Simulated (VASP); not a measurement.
# NaH12C6Cl in VASP: a series of runs, part 2 of 2

VASP 6.6.1.

**3. Single point, PBE+D3(BJ)**

File INCAR:

```
PREC     = Accurate       # precision mode
ENCUT    = 520            # plane-wave cutoff, eV
EDIFF    = 1E-6           # SCF threshold, eV
ISMEAR   = -1             # smearing method
SIGMA    = 0.05           # smearing width, eV
LREAL    = Auto         
LASPH    = True           # aspherical terms in the spheres
NELM     = 120            # most SCF steps
ALGO     = Normal         # electronic algorithm
ISIF     = 2              # what is computed and relaxed
LWAVE    = False          # write WAVECAR
LCHARG   = True           # write CHGCAR
GGA      = PE             # functional
IVDW     = 12             # dispersion correction
LELF     = True           # ELF
LVHAR    = True         
NBANDS   = 76             # bands
GGA_COMPAT= False
```

File KPOINTS:

```
Automatic mesh
0
Gamma
  1 1 1
```

File POSCAR:

```
NaH12C6Cl
1.0
    8.7833020000      0.0000000000      0.0000000000
    0.0000000000      8.7833020000      0.0000000000
    0.0000000000      0.0000000000      8.7833020000
Na Cl C H
2 2 12 24
Direct
    0.7958851922      0.0500495144      0.6503362858
    0.7338697907      0.9389748867      0.1320004709
    0.6199604659      0.0123188295      0.8807963110
    0.8835287686      0.9639768734      0.3861759507
    0.3013331433      0.5588217279      0.8445001663
    0.3244793359      0.4629693935      0.9637491686
    0.7276192940      0.3243768687      0.2552001514
    0.7199911833      0.3479670857      0.1086948849
    0.3290562023      0.3242288606      0.4543621522
    0.2011544178      0.3534320009      0.3811322894
    0.0230778812      0.2768548776      0.8922954033
    0.0637573432      0.2201222274      0.7599078342
    0.4502520806      0.7136268342      0.2885702894
    0.4547378651      0.7791261191      0.1540536805
    0.7924468497      0.5876833109      0.6489131308
    0.6457594194      0.6292394364      0.6325866969
    0.1972834362      0.6237859065      0.8344697700
    0.3890678016      0.5730191220      0.7574827781
    0.2456023942      0.4531097758      1.0588614624
    0.4353943426      0.4031399581      0.9823071096
    0.7447199242      0.4265138555      0.3344641913
    0.7413954342      0.2113555927      0.3065475831
    0.6944996312      0.4610339027      0.0594195668
    0.7213801825      0.2548244385      0.0234877498
    0.4203544407      0.4051551455      0.4894514614
    0.3473067418      0.2057654399      0.5009391684
    0.1847824429      0.4766089109      0.3394964673
    0.1171427329      0.2628396473      0.3543997462
   -0.0442999683      0.3838305913      0.9013580542
    0.0426377233      0.2181411956      0.9968802166
    0.0460760657      0.2831395300      0.6578391589
    0.1166417823      0.1116095063      0.7433195397
    0.4274019042      0.7807769789      0.3906503499
    0.4730681013      0.5954594297      0.3117164820
    0.4288136739      0.8990696210      0.1436931122
    0.4835994481      0.7190234379      0.0524631853
    0.8820600726      0.6543552755      0.7072169442
    0.8402307014      0.4978082275      0.5703549758
    0.5966093389      0.7254219427      0.6973004002
    0.5773568984      0.5689204356      0.5499640113
```

Potentials or basis: VASP PAW PBE potentials, release 64 (Na_pv, Cl, C, H).

Command:

```bash
> cat potpaw_PBE.64/Na_pv/POTCAR potpaw_PBE.64/Cl/POTCAR potpaw_PBE.64/C/POTCAR potpaw_PBE.64/H/POTCAR > POTCAR
> mpirun -np 1 vasp_gam > vasp.out
```

OUTCAR:

```text
PREC = Accurate
   ENCUT = 520
   EDIFF = 1E-6
   ISMEAR = -1
   LREAL = Auto
   LASPH = True
   NELM = 120
   ISIF = 2
   GGA = PE
   IVDW = 12
 IVDW          = 12

 ion  position               nearest neighbor table
   1  0.796  0.050  0.650-   4 2.56   3 2.57
   2  0.734  0.939  0.132-   3 2.51   4 2.60
   3  0.620  0.012  0.881-   2 2.51   1 2.57
   4  0.884  0.964  0.386-   1 2.56   2 2.60
   5  0.301  0.559  0.845-  17 1.08  18 1.09   6 1.36
   6  0.324  0.463  0.964-  19 1.09  20 1.12   5 1.36
   7  0.728  0.324  0.255-  22 1.10  21 1.15   8 1.31
   8  0.720  0.348  0.109-  23 1.11  24 1.11   7 1.31
   9  0.329  0.324  0.454-  25 1.12  26 1.13  10 1.32
  10  0.201  0.353  0.381-  28 1.11  27 1.15   9 1.32
  11  0.023  0.277  0.892-  30 1.07  29 1.11  12 1.31
  12  0.064  0.220  0.760-  31 1.06  32 1.07  11 1.31
  13  0.450  0.714  0.289-  34 1.08  33 1.09  14 1.31
  14  0.455  0.779  0.154-  36 1.07  35 1.08  13 1.31
  15  0.792  0.588  0.649-  37 1.11  38 1.13  16 1.35
  16  0.646  0.629  0.633-  40 1.08  39 1.11  15 1.35
  17  0.197  0.624  0.834-   5 1.08
[... 21 lines left out ...]
  39  0.597  0.725  0.697-  16 1.11
  40  0.577  0.569  0.550-  16 1.08

  LATTYP: Found a simple cubic cell.
 ALAT       =     8.7833020000

  Lattice vectors:

 A1 = (   8.7833020000,   0.0000000000,   0.0000000000)
 A2 = (   0.0000000000,   8.7833020000,   0.0000000000)
 A3 = (   0.0000000000,   0.0000000000,   8.7833020000)

Analysis of symmetry for initial positions (statically):
=====================================================================
 Subroutine PRICEL returns:
 Original cell was already a primitive cell.

 Routine SETGRP: Setting up the symmetry group for a
 simple cubic supercell.

 Subroutine GETGRP returns: Found  1 space group operations
[... 189 lines left out ...]
     AMIX_MAG =   1.60;   BMIX_MAG =  1.00
  volume/ion in A,a.u.               =      16.94       114.32
  Fermi-wavevector in a.u.,A,eV,Ry     =   0.865135  1.634867 10.183388  0.748458
  Thomas-Fermi vector in A             =   1.983333
   LORBIT       =      0    0 simple, 1 ext, 2 COOP (PROOUT), +10 PAW based schemes
   GGA     = PE    functional components
   LHFCALC =     F    Hartree Fock is set to
   AEXX    =    0.0000 exact exchange contribution
   IVDW    =    12    specifies the selected vdW correction
   LEPSILON=     F    determine dielectric tensor
   LRPA    =     F    only Hartree local field effects (RPA)
 non-spin polarized calculation
  energy-cutoff  :      520.00
  volume of cell :      677.60
 maximum number of plane-waves:      9139
 NGX is ok and might be reduce to    70

 number of electron     100.0000002 magnetization

 Free energy of the ion-electron system (eV)
  ---------------------------------------------------
  ext. energy  EPLUGINS =         0.00000000
  ---------------------------------------------------
  free energy    TOTEN  =      -203.15937917 eV

  energy without entropy =     -203.15937917  energy(sigma->0) =     -203.15937917

 E-fermi :  -2.2195     XC(G=0):  -5.6203

 val. band max:       -3.5247457093   @ k =   0.0000   0.0000   0.0000
 cond. band min:       0.9398014891   @ k =   0.0000   0.0000   0.0000
 fundamental gap:      4.4645471984
 Fermi energy:        -2.2195095700

 k-point     1 :       0.0000    0.0000    0.0000
  band No.  band energies     occupation
      1     -25.5237      2.00000
      2     -25.5151      2.00000
      3     -25.4929      2.00000
      4     -25.4925      2.00000
      5     -25.4081      2.00000
      6     -25.3952      2.00000
[... 54 lines left out ...]
     61       3.0457      0.00000
     62       3.2908      0.00000
 [bands above 62 left out]

------------------------ aborting loop because EDIFF is reached ----------------------------------------

 Edisp (eV)   -1.71040

 E8    (eV) :    -0.4641

  FORCE on cell =-STRESS in cart. coord.  units (eV):
  Direction    XX          YY          ZZ          XY          YZ          ZX
  --------------------------------------------------------------------------------------
  -------------------------------------------------------------------------------------
  Total      -2.17398    -4.55619     3.72811    -0.32179    -1.41433    -0.42118
  in kB      -5.14034   -10.77306     8.81506    -0.76088    -3.34417    -0.99588
  external pressure =       -2.37 kB  Pullay stress =        0.00 kB

 VOLUME and BASIS-vectors are now :
 -----------------------------------------------------------------------------
  energy-cutoff  :      520.00
  volume of cell :      677.60
      direct lattice vectors                 reciprocal lattice vectors
     8.783302000  0.000000000  0.000000000     0.113852399  0.000000000  0.000000000
     0.000000000  8.783302000  0.000000000     0.000000000  0.113852399  0.000000000
     0.000000000  0.000000000  8.783302000     0.000000000  0.000000000  0.113852399

 POSITION                                       TOTAL-FORCE (eV/Angst)
 -----------------------------------------------------------------------------------
      6.99050      0.43960      5.71210        -0.012934      0.004993      0.043231
      6.44580      8.24730      1.15940         0.106642     -0.070315      0.330965
      5.44530      0.10820      7.73630         0.031737     -0.037777     -0.321672
      7.76030      8.46690      3.39190         0.019912      0.005825     -0.052985
      2.64670      4.90830      7.41750         0.601752     -1.197793      1.189224
      2.85000      4.06640      8.46490         0.866676      0.839637     -0.648360
[... 32 lines left out ...]
      5.24020      6.37160      6.12460         0.097735     -0.331857     -0.285258
      5.07110      4.99700      4.83050        -0.379647     -0.111898      0.015548
 -----------------------------------------------------------------------------------
    total drift:                                0.003877     -0.043506     -0.009207

  FREE ENERGIE OF THE ION-ELECTRON SYSTEM (eV)
  ---------------------------------------------------
  free  energy   TOTEN  =      -204.8697755009 eV

  energy  without entropy=     -204.8697755009  energy(sigma->0) =     -204.86977550
```

stdout:

```text
POSCAR found type information on POSCAR NaClC H
 POSCAR found :  4 types and      40 ions
 scaLAPACK will be used
 LDA part: xc-table for (Slater+PW92), standard interpolation
 POSCAR, INCAR and KPOINTS ok, starting setup
 FFT: planning ... GRIDC
 FFT: planning ... GRID_SOFT
 FFT: planning ... GRID
 WAVECAR not read
 entering main loop
```

Run time: 2.4 min. Hardware: 1 thread of Intel Xeon 8481C, shared host; peak memory 0.66 GiB.

Results:

| Property | Result |
| --- | --- |
| Free energy | -204.8698 eV |
| Pressure | -0.2 GPa |
| Largest force | 2.847 eV/Å |
| Band gap on the k mesh | 4.46 eV |
| Dispersion energy per atom | -0.043 eV |

Forces in eV/Å, atoms in the order of the input:
```
Na  -0.013  0.005  0.043
Na   0.107 -0.070  0.331
Cl   0.032 -0.038 -0.322
Cl   0.020  0.006 -0.053
C    0.602 -1.198  1.189
C    0.867  0.840 -0.648
C    0.887  1.041  2.497
C   -0.736  0.162 -2.280
C    1.107 -1.496  1.477
C   -0.494  1.776 -1.067
C   -1.120  0.880  0.372
C   -0.159 -0.148 -0.524
C    0.060  0.133  1.364
C    0.020  0.472 -0.186
C    0.391 -0.057 -1.359
C    1.059  0.316  0.686
H   -0.283  0.163 -0.127
H   -0.191 -0.002  0.013
H   -0.210 -0.050 -0.109
H   -0.773  0.240 -0.359
H   -0.638 -1.168 -0.678
H    0.113  0.166 -0.051
H    0.498 -0.228  0.224
H   -0.203  0.288  0.373
H   -0.751 -0.262 -0.472
H    0.012  0.883 -0.425
H   -0.247 -1.590  0.339
H    0.286  0.596  0.117
H    0.630 -0.435 -0.073
H    0.138 -0.390  0.772
H   -0.176  0.511 -0.857
H    0.593 -0.640  0.172
H   -0.185  0.044  0.018
H    0.135 -0.549 -0.269
H   -0.112  0.363 -0.190
H    0.005 -0.365 -0.711
H   -0.603 -0.314  0.234
H   -0.383  0.557  0.809
H    0.098 -0.332 -0.285
H   -0.380 -0.112  0.016
```

Levels at points of the mesh, in eV from the valence-band top:
```csv
k point,band 46,band 47,band 48,band 49,band 50,band 51,band 52,band 53,band 54,band 55
"(0.00, 0.00, 0.00)",-0.45,-0.28,-0.21,-0.04,0.00,4.46,4.57,4.69,4.91,5.00
```

Caveat: the k points lie up to 0.72 Å⁻¹ apart.
